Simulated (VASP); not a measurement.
# Hf2S in VASP: a series of runs

Hf2S is run at these levels: PBEsol; tasks: single point, relaxation of the atoms.

All numbers are computed with VASP 6.6.1; they aren't measurements. Logs are shortened: lines on timing, memory, paths and dates and some standing lists are left out, and cuts for length are marked.

## Step 1: The cell of the first run

The cell holds a slab with vacuum, 12 atoms: a = 3.347 Å, b = 3.347 Å, c = 35.963 Å, α = 90.00°, β = 90.00°, γ = 120.00°.

## Step 2: Single point, PBEsol

Contents of INCAR:

```
SYSTEM = Hf2S
ALGO = Normal
AMIX = 0.1
AMIX_MAG = 0.4
BMIX = 1E-4
BMIX_MAG = 1E-4
DIPOL = 0.5 0.5 0.500
EDIFF = 1E-6
ENCUT = 450
GGA = PS
GGA_COMPAT = .False.
IDIPOL = 3
ISIF = 2
ISMEAR = 0
KPAR = 4
LASPH = .True.
LCHARG = .False.
LDIPOL = .True.
LREAL = .False.
LWAVE = .False.
NBANDS = 64
NELM = 300
NELMDL = -8
PREC = Accurate
SIGMA = 0.1
```

Contents of KPOINTS:

```
k-points
0
Gamma
  12 12 1
  0 0 0
```

Contents of POSCAR:

```
Hf2S
1.0
    3.3465310250      0.0000000000      0.0000000000
   -1.6732655125      2.8981808822      0.0000000000
    0.0000000000      0.0000000000     35.9633760191
Hf S
8 4
Direct
    0.3333333333      0.6666666667      0.2085454935
    0.3333333333      0.6666666667      0.3049497425
    0.6666666667      0.3333333333      0.3707137482
    0.6666666667      0.3333333333      0.4671179972
    0.3333333333      0.6666666667      0.5328820028
    0.3333333333      0.6666666667      0.6292862518
    0.6666666667      0.3333333333      0.6950502575
    0.6666666667      0.3333333333      0.7914545065
    0.0000000000      0.0000000000      0.2567476180
    0.0000000000      0.0000000000      0.4189158727
    0.0000000000      0.0000000000      0.5810841273
    0.0000000000      0.0000000000      0.7432523820
```

Potentials or basis: VASP PAW PBE potentials, release 64 (Hf_pv, S).

Started as:

```sh
> cat potpaw_PBE.64/Hf_pv/POTCAR potpaw_PBE.64/S/POTCAR > POTCAR
> mpirun -np 4 vasp_std > vasp.out
```

OUTCAR:

```text
SYSTEM = Hf2S
   AMIX = 0.1
   AMIX_MAG = 0.4
   EDIFF = 1E-6
   ENCUT = 450
   GGA = PS
   ISIF = 2
   ISMEAR = 0
   LASPH = .True.
   LREAL = .False.
   NELM = 300
   NELMDL = -8
   PREC = Accurate

 ion  position               nearest neighbor table
   1  0.333  0.667  0.209-   9 2.60   9 2.60   9 2.60   2 3.47
   2  0.333  0.667  0.305-   9 2.60   9 2.60   9 2.60   3 3.05   3 3.05   3 3.05   1 3.47
   3  0.667  0.333  0.371-  10 2.60  10 2.60  10 2.60   2 3.05   2 3.05   2 3.05   4 3.47
   4  0.667  0.333  0.467-  10 2.60  10 2.60  10 2.60   5 3.05   5 3.05   5 3.05   3 3.47
   5  0.333  0.667  0.533-  11 2.60  11 2.60  11 2.60   4 3.05   4 3.05   4 3.05   6 3.47
   6  0.333  0.667  0.629-  11 2.60  11 2.60  11 2.60   7 3.05   7 3.05   7 3.05   5 3.47
   7  0.667  0.333  0.695-  12 2.60  12 2.60  12 2.60   6 3.05   6 3.05   6 3.05   8 3.47
   8  0.667  0.333  0.791-  12 2.60  12 2.60  12 2.60   7 3.47
   9  0.000  0.000  0.257-   1 2.60   2 2.60   1 2.60   2 2.60   1 2.60   2 2.60
  10  0.000  0.000  0.419-   3 2.60   4 2.60   3 2.60   4 2.60   3 2.60   4 2.60
  11  0.000  0.000  0.581-   6 2.60   5 2.60   6 2.60   5 2.60   6 2.60   5 2.60
  12  0.000  0.000  0.743-   7 2.60   8 2.60   7 2.60   8 2.60   7 2.60   8 2.60

  LATTYP: Found a hexagonal cell.
 ALAT       =     3.3465310250
 C/A-ratio  =    10.7464642492

  Lattice vectors:

 A1 = (   3.3465310250,   0.0000000000,   0.0000000000)
 A2 = (  -1.6732655125,   2.8981808822,   0.0000000000)
 A3 = (   0.0000000000,   0.0000000000,  35.9633760191)

Analysis of symmetry for initial positions (statically):
=====================================================================
 Subroutine PRICEL returns:
 Original cell was already a primitive cell.

 Routine SETGRP: Setting up the symmetry group for a
 hexagonal supercell.

 Subroutine GETGRP returns: Found 12 space group operations
 (whereof 12 operations were pure point group operations)
 out of a pool of 24 trial point group operations.

The static configuration has the point symmetry D_3d.

Analysis of symmetry for dynamics (positions and initial velocities):
=====================================================================
 Subroutine PRICEL returns:
 Original cell was already a primitive cell.

 Routine SETGRP: Setting up the symmetry group for a
 hexagonal supercell.

 Subroutine GETGRP returns: Found 12 space group operations
 (whereof 12 operations were pure point group operations)
 out of a pool of 24 trial point group operations.

The dynamic configuration has the point symmetry D_3d.

 Subroutine INISYM returns: Found 12 space group operations
 (whereof 12 operations are pure point group operations),
 and found     1 'primitive' translations

----------------------------------------------------------------------------------------

                                     Primitive cell

  volume of cell :     348.8035

  direct lattice vectors                    reciprocal lattice vectors
     3.346531025  0.000000000  0.000000000     0.298816892  0.172522013  0.000000000
    -1.673265512  2.898180882  0.000000000     0.000000000  0.345044026  0.000000000
     0.000000000  0.000000000 35.963376019     0.000000000  0.000000000  0.027806066

  length of vectors
     3.346531025  3.346531025 35.963376019     0.345044026  0.345044026  0.027806066

  position of ions in fractional coordinates (direct lattice)
     0.333333333  0.666666667  0.208545493
     0.333333333  0.666666667  0.304949742
     0.666666667  0.333333333  0.370713748
     0.666666667  0.333333333  0.467117997
     0.333333333  0.666666667  0.532882003
     0.333333333  0.666666667  0.629286252
     0.666666667  0.333333333  0.695050258
     0.666666667  0.333333333  0.791454507
     0.000000000  0.000000000  0.256747618
     0.000000000  0.000000000  0.418915873
     0.000000000  0.000000000  0.581084127
     0.000000000  0.000000000  0.743252382

  ion indices of the primitive-cell ions
   primitive index   ion index
                 1           1
                 2           2
                 3           3
                 4           4
                 5           5
                 6           6
                 7           7
                 8           8
                 9           9
                10          10
                11          11
                12          12

----------------------------------------------------------------------------------------

 KPOINTS: k-points

Automatic generation of k-mesh.
 Grid dimensions read from file:
 generate k-points for:   12   12    1

 Generating k-lattice:

  Cartesian coordinates                     Fractional coordinates (reciprocal lattice)
     0.024901408  0.014376834  0.000000000     0.083333333  0.000000000  0.000000000
     0.000000000  0.028753669  0.000000000     0.000000000  0.083333333  0.000000000
     0.000000000  0.000000000  0.027806066     0.000000000  0.000000000  1.000000000

  Length of vectors
     0.028753669  0.028753669  0.027806066

  Shift w.r.t. Gamma in fractional coordinates (k-lattice)
     0.000000000  0.000000000  0.000000000

 Subroutine IBZKPT returns following result:
 ===========================================

 Found     19 irreducible k-points:

 Following reciprocal coordinates:
            Coordinates               Weight
  0.000000  0.000000  0.000000      1.000000
  0.083333  0.000000  0.000000      6.000000
  0.166667  0.000000  0.000000      6.000000
  0.250000  0.000000  0.000000      6.000000
  0.333333  0.000000  0.000000      6.000000
  0.416667  0.000000  0.000000      6.000000
[... 11 lines left out ...]
  0.333333  0.250000  0.000000     12.000000
  0.333333  0.333333  0.000000      2.000000
   k-points           NKPTS =     19   k-points in BZ     NKDIM =     19   number of bands    NBANDS=     64
   number of dos      NEDOS =    301   number of ions     NIONS =     12
   total plane-waves  NPLWV = 144000
   dimension x,y,z NGX =    24 NGY =   24 NGZ =  250
   dimension x,y,z NGXF=    48 NGYF=   48 NGZF=  500
   ions per type =               8   4
   NGX,Y,Z   is equivalent  to a cutoff of  11.92, 11.92, 11.56 a.u.
   NGXF,Y,Z  is equivalent  to a cutoff of  23.85, 23.85, 23.11 a.u.
 SYSTEM =  Hf2S
   PREC   = accura    normal or accurate (medium, high low for compatibility)
   ISTART =      0    job   : 0-new  1-cont  2-samecut
   ICHARG =      2    charge: 1-file 2-atom 10-const
   ISPIN  =      1    spin polarized calculation?
   LNONCOLLINEAR =      F non collinear calculations
   LSORBIT =      F    spin-orbit coupling
   LASPH  =      T    aspherical Exc in radial PAW
   ENCUT  =  450.0 eV  33.07 Ry    5.75 a.u.   5.79  5.79 62.20*2*pi/ulx,y,z
   NELM   =    300;   NELMIN=  2; NELMDL= -8     # of ELM steps
   EDIFF  = 0.1E-05   stopping-criterion for ELM
   LREAL  =      F    real-space projection
[... 7 lines left out ...]
   TEBEG  =    0.0;   TEEND  =   0.0 temperature during run
   PSTRESS=    0.0 pullay stress
   NELECT =     104.0000    total number of electrons
   NUPDOWN=      -1.0000    fix difference up-down
   EMIN   =  10.00;   EMAX   =-10.00  energy-range for DOS
   EFERMI =   0.00;   METHOD = LEGACY
   ISMEAR =     0;   SIGMA  =   0.10  broadening in eV -4-tet -1-fermi 0-gaus
   EFERMI_NEDOS =   21; number of points for ismear=-14 and -15
   IALGO  =     38    algorithm
   IMIX   =      4    mixing-type and parameters
     AMIX     =   0.10;   BMIX     =  0.00
     AMIX_MAG =   0.40;   BMIX_MAG =  0.00
  volume/ion in A,a.u.               =      29.07       196.15
  Fermi-wavevector in a.u.,A,eV,Ry     =   1.093685  2.066765 16.274573  1.196147
  Thomas-Fermi vector in A             =   2.229975
   LORBIT       =      0    0 simple, 1 ext, 2 COOP (PROOUT), +10 PAW based schemes
   GGA     = PS    functional components
   LHFCALC =     F    Hartree Fock is set to
   AEXX    =    0.0000 exact exchange contribution
   IVDW    =     0    specifies the selected vdW correction
   LEPSILON=     F    determine dielectric tensor
   LRPA    =     F    only Hartree local field effects (RPA)
 non-spin polarized calculation
 Gauss-broadening in eV      SIGMA  =   0.10
  energy-cutoff  :      450.00
  volume of cell :      348.80
 maximum number of plane-waves:      7608
 NGX is ok and might be reduce to    24

 dipolmoment           0.000000      0.000000     -0.000000 electrons x Angstroem

 number of electron     103.9999992 magnetization

 dipolmoment           0.000000      0.000000      0.000000 electrons x Angstroem

 Free energy of the ion-electron system (eV)
  ---------------------------------------------------
  ext. energy  EPLUGINS =         0.00000000
  ---------------------------------------------------
  free energy    TOTEN  =      -111.92094415 eV

  energy without entropy =     -111.87019414  energy(sigma->0) =     -111.89556914

 E-fermi :   2.6985     XC(G=0):  -8.1198

 val. band max:        2.6851856929   @ k =   0.1667   0.0833   0.0000
 cond. band min:       2.7156852224   @ k =   0.0833   0.0000   0.0000
 fundamental gap:      0.0304995295
 Fermi energy:         2.6984661491

 k-point     1 :       0.0000    0.0000    0.0000
  band No.  band energies     occupation
      1     -28.7695      2.00000
      2     -28.7695      2.00000
      3     -28.4733      2.00000
      4     -28.3763      2.00000
      5     -28.3440      2.00000
      6     -28.2435      2.00000
[... 56 lines left out ...]
     63       4.0605      0.00000
     64       4.4060      0.00000

 k-point     2 :       0.0833    0.0000    0.0000
  band No.  band energies     occupation
      1     -28.7651      2.00000
      2     -28.7650      2.00000
      3     -28.4631      2.00000
      4     -28.3672      2.00000
      5     -28.3355      2.00000
      6     -28.2690      2.00000
[... 1195 lines left out ...]
     63       5.6137      0.00000
     64       5.7042      0.00000

------------------------ aborting loop because EDIFF is reached ----------------------------------------

 vacuum level on the upper side and lower side of the slab       (xc-potential included)        -0.268        -0.268

  FORCE on cell =-STRESS in cart. coord.  units (eV):
  Direction    XX          YY          ZZ          XY          YZ          ZX
  --------------------------------------------------------------------------------------
  -------------------------------------------------------------------------------------
  Total       -5.9193408     -5.9193408     -2.1932376      0.0000000      0.0000000      0.0000000
  in kB      -27.1896196    -27.1896196    -10.0743137      0.0000000      0.0000000      0.0000000
  external PRESSURE =     -21.4845176 kB  Pullay stress =       0.0000000 kB

 VOLUME and BASIS-vectors are now :
 -----------------------------------------------------------------------------
  energy-cutoff  :      450.00
  volume of cell :      348.80
      direct lattice vectors                 reciprocal lattice vectors
     3.346531025  0.000000000  0.000000000     0.298816892  0.172522013  0.000000000
    -1.673265512  2.898180882  0.000000000     0.000000000  0.345044026  0.000000000
     0.000000000  0.000000000 35.963376019     0.000000000  0.000000000  0.027806066

 POSITION                                       TOTAL-FORCE (eV/Angst)
 -----------------------------------------------------------------------------------
     -0.00000      1.93212      7.50000        -0.000000      0.000000      0.396711
     -0.00000      1.93212     10.96702         0.000000     -0.000000     -0.234115
      1.67327      0.96606     13.33212         0.000000     -0.000000      0.049487
      1.67327      0.96606     16.79914        -0.000000      0.000000     -0.001218
     -0.00000      1.93212     19.16424        -0.000000      0.000000      0.001218
     -0.00000      1.93212     22.63126        -0.000000      0.000000     -0.049487
      1.67327      0.96606     24.99635         0.000000      0.000000      0.234115
      1.67327      0.96606     28.46338         0.000000     -0.000000     -0.396711
      0.00000      0.00000      9.23351         0.000000     -0.000000     -0.199412
      0.00000      0.00000     15.06563         0.000000     -0.000000      0.011088
      0.00000      0.00000     20.89775         0.000000      0.000000     -0.011088
      0.00000      0.00000     26.72986         0.000000      0.000000      0.199412
 -----------------------------------------------------------------------------------
    total drift:                                0.000000     -0.000000      0.000000

  FREE ENERGIE OF THE ION-ELECTRON SYSTEM (eV)
  ---------------------------------------------------
  free  energy   TOTEN  =      -111.9209441452 eV

  energy  without entropy=     -111.8701941392  energy(sigma->0) =     -111.89556914

 vacuum level on the upper side and lower side of the slab         6.878         6.878
```

It took 29 min on 4 MPI ranks of Intel Xeon Platinum 8559C (Emerald Rapids), shared host; peak memory 0.48 GiB.

What came out:

| Property | Result |
| --- | --- |
| Free energy | -111.9209 eV |
| Largest force | 0.397 eV/Å |
| Band gap on the k mesh | zero (bands 52 and 53 overlap by 0.77 eV) |

Forces in eV/Å, atoms in the order of the input:
```
Hf   0.000  0.000  0.397
Hf   0.000  0.000 -0.234
Hf   0.000  0.000  0.049
Hf   0.000  0.000 -0.001
Hf   0.000  0.000  0.001
Hf   0.000  0.000 -0.049
Hf   0.000  0.000  0.234
Hf   0.000  0.000 -0.397
S    0.000  0.000 -0.199
S    0.000  0.000  0.011
S    0.000  0.000 -0.011
S    0.000  0.000  0.199
```

Levels at points of the mesh, in eV from the Fermi level:
```tsv
k point	band 50	band 51	band 52	band 53	band 54	band 55
(0.00, 0.00, 0.00)	0.29	0.45	0.45	0.47	0.47	0.63
(0.50, 0.00, 0.00)	-0.89	-0.70	-0.25	0.22	0.38	0.38
```

Caveat: the PAW data sets were made with another functional, which shifts forces and pressure a little; spin-orbit coupling is left out, which moves the levels of the heavy elements.

## Step 3: Relaxation of the atoms, PBEsol

Contents of INCAR:

```
PREC = Accurate
ENCUT = 520
EDIFF = 1E-7
ISMEAR = 0
SIGMA = 0.1
LREAL = False
LASPH = True
NELM = 60
ALGO = Normal
ISIF = 2
LWAVE = False
LCHARG = False
LDIPOL = True
IDIPOL = 3
DIPOL = 0.5 0.5 0.500
GGA = PS
IBRION = 2
NSW = 80
EDIFFG = -0.02
KPAR = 4
```

Contents of KPOINTS:

```
regular mesh
0
Gamma
  12 12 1
```

POSCAR is that of step 2.

Potentials or basis: VASP PAW PBE potentials, release 64 (Hf_pv, S).

Started as:

```sh
> cat potpaw_PBE.64/Hf_pv/POTCAR potpaw_PBE.64/S/POTCAR > POTCAR
> mpirun -np 4 vasp_std > vasp.out
```

Wall time 44 min (4 MPI ranks of Intel Xeon Platinum 8488C (Sapphire Rapids), shared host); peak memory 0.71 GiB.

It converged, with:

| Item | Value |
| --- | --- |
| Free energy | -111.9493 eV |
| Ionic steps | 14 |
| Largest force after relaxing | 0.018 eV/Å |
| Band gap on the k mesh | zero (bands 52 and 53 overlap by 0.80 eV) |

Forces in eV/Å, atoms in the order of the input:
```
Hf   0.000  0.000  0.014
Hf   0.000  0.000  0.005
Hf   0.000  0.000  0.018
Hf   0.000  0.000 -0.012
Hf   0.000  0.000  0.012
Hf   0.000  0.000 -0.018
Hf   0.000  0.000 -0.005
Hf   0.000  0.000 -0.014
S    0.000  0.000  0.015
S    0.000  0.000  0.009
S    0.000  0.000 -0.009
S    0.000  0.000 -0.015
```

Step by step:
| step | energy change (eV) | largest force (eV/Å) | pressure (GPa) |
| --- | --- | --- | --- |
| 1 | 0.0000 | 1.6513 | 13.51 |
| 2 | 2.9975 | 0.7772 | -1.81 |
| 3 | 2.9358 | 0.6199 | -1.94 |
| 4 | 2.9120 | 0.5383 | -2.00 |
| 5 | 2.8866 | 0.3905 | -2.08 |
| 6 | 2.8822 | 0.3414 | -2.11 |
| 7 | 2.8820 | 0.3566 | -2.12 |
| 8 | 2.8673 | 0.2092 | -1.99 |
| 9 | 2.8609 | 0.1013 | -1.83 |
| 10 | 2.8592 | 0.0459 | -1.81 |
| 11 | 2.8590 | 0.0289 | -1.79 |
| 12 | 2.8588 | 0.0215 | -1.78 |
| 13 | 2.8586 | 0.0258 | -1.76 |
| 14 | 2.8584 | 0.0176 | -1.74 |

Final structure:
```cif
data_structure
_symmetry_space_group_name_H-M 'P 1'
_symmetry_Int_Tables_number 1
_cell_length_a 3.3465
_cell_length_b 3.3465
_cell_length_c 35.9634
_cell_angle_alpha 90.000
_cell_angle_beta 90.000
_cell_angle_gamma 120.000
_cell_volume 348.80
loop_
_atom_site_label
_atom_site_type_symbol
_atom_site_fract_x
_atom_site_fract_y
_atom_site_fract_z
_atom_site_occupancy
Hf1 Hf 0.33333 0.66667 0.20976 1
Hf2 Hf 0.33333 0.66667 0.30429 1
Hf3 Hf 0.66667 0.33333 0.37051 1
Hf4 Hf 0.66667 0.33333 0.46706 1
Hf5 Hf 0.33333 0.66667 0.53294 1
Hf6 Hf 0.33333 0.66667 0.62949 1
Hf7 Hf 0.66667 0.33333 0.69571 1
Hf8 Hf 0.66667 0.33333 0.79024 1
S1 S 0.00000 0.00000 0.25650 1
S2 S 0.00000 0.00000 0.41877 1
S3 S 0.00000 0.00000 0.58123 1
S4 S 0.00000 0.00000 0.74350 1
```

Levels at points of the mesh, in eV from the Fermi level:
```tsv
k point	band 49	band 50	band 51	band 52	band 53	band 54	band 55	band 56
(0.00, 0.00, 0.00)	-0.35	0.36	0.47	0.47	0.48	0.48	0.62	0.62
(0.50, 0.00, 0.00)	-1.06	-0.87	-0.67	-0.24	0.21	0.39	0.40	0.71
```

Caveat: the PAW data sets were made with another functional, which shifts forces and pressure a little; spin-orbit coupling is left out, which moves the levels of the heavy elements.

The gap in the log of VASP goes by the Fermi energy; the results here count the filled bands.